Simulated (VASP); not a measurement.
Write the native input for VASP 6.6.1 that does the following.

```
Task                   : single point
Functional             : PBE
Dispersion             : D3(BJ)
Potentials or basis    : VASP PAW PBE potentials, release 64 (Zn, Se)
Cutoff                 : 400 eV
k mesh                 : 9 × 9 × 1
Occupations            : gaussian, width 0.02 eV
Spin                   : no spin polarisation
Dipole correction      : yes
Further INCAR settings : ALGO = Normal; EDIFF = 1e-06; NBANDS = 16; NELMDL = -8
```

The structure of ZnSe lies in POSCAR:

```
ZnSe
1.0
    4.2030000000      0.0000000000      0.0000000000
   -2.1015000000      3.6399047721      0.0000000000
    0.0000000000      0.0000000000     28.0000000000
Zn Se
1 1
Direct
    0.3333333333      0.6666666667      0.5127500000
    0.6666666667      0.3333333333      0.4872500000
```

One way to write it, as run:

INCAR

```
PREC = Accurate
ENCUT = 400
EDIFF = 1E-6
ISMEAR = 0
SIGMA = 0.02
LREAL = False
LASPH = True
NELM = 120
ALGO = Normal
ISIF = 2
LWAVE = False
LCHARG = True
LDIPOL = True
IDIPOL = 3
DIPOL = 0.5 0.5 0.500
GGA = PE
IVDW = 12
LELF = True
LVHAR = True
LVACPOTAV = True
NBANDS = 16
GGA_COMPAT = False
NELMDL = -8
```

KPOINTS

```
regular mesh
0
Gamma
  9 9 1
```

Potentials or basis: VASP PAW PBE potentials, release 64 (Zn, Se).

The run is started by

```sh
$ cat potpaw_PBE.64/Zn/POTCAR potpaw_PBE.64/Se/POTCAR > POTCAR
$ mpirun -np 1 vasp_std > vasp.out
```

Results of the run:

```json
{"Largest force": "0.944 eV/Å", "Band gap on the k mesh": "1.64 eV", "Dispersion energy per atom": "-0.124 eV"}
```

Wall time 2.1 min on 1 thread of Intel(R) Xeon(R) Processor (Emerald Rapids) (shared host), peak memory 0.4 GiB.
